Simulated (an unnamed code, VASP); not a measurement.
**Cr3N: VASP beside the unnamed code**

```
CELL_PARAMETERS angstrom
3.40334 0.00000 0.00000
0.00000 4.23455 0.00000
0.00000 0.00000 2.81701
ATOMIC_POSITIONS crystal
Cr 0.00000 0.50000 0.50000
Cr 0.50000 0.00000 0.50000
Cr 0.50000 0.50000 0.00000
N 0.00000 0.00000 0.00000
```

Change from the starting cell: species swapped into the ZrCd3 type (P4/mmm, No. 123).

Alike in both runs: functional PBE; k mesh 6 × 6 × 6; occupations gaussian, width 0.1 eV; collinear spin.

The unnamed code relaxed the structure, and its values are those at the end. VASP's run is a single point on that final structure, the one shown.

```csv
,VASP,unnamed code
version,VASP 6.6.1,unnamed code
potentials or method,"VASP PAW PBE potentials, release 64 (Cr_pv, N)","scalar-relativistic, plane waves, PAW"
plane-wave cutoff (eV),520,420
valence electrons in the cell,41,47
```

|  | VASP | unnamed code | unnamed code less VASP |
| --- | --- | --- | --- |
| gap on the k mesh at the Fermi level (eV) | none | none | - |
| pressure (GPa) | -1.1 | 0.1 | +1.16 |
| net moment per atom (μB) | 0.02 | 0.16 | +0.144 |
| size of the moment on the site where the two differ most (μB) | 0.05 | 0.73 | +0.676 |

The net moments are unlike, so the other rows may belong to different states. Site moments also hang on the region over which each program counts them. A gap of «none» marks a metal or a gap that the smearing closes. VASP's potentials hold 41 valence electrons a cell and the unnamed code's 47, so a difference there can come from the potentials and not from the codes. The unnamed code's warnings: seeded moment not kept.

The k mesh is coarse, so the values compare programs but aren't converged.

Time and hardware:

- unnamed code: 222 s of wall time on 1 thread of an Arm Neoverse V1, started by `dft run input.yaml --threads 1 --pin off --max-ram 2560MiB --backend cpu --events-out ev --progress --plain --runs-dir out`.

Each run was timed once on a shared host, so it is rough. The unnamed code's time covers its whole relaxation, of 13 steps. The unnamed code was a development build.
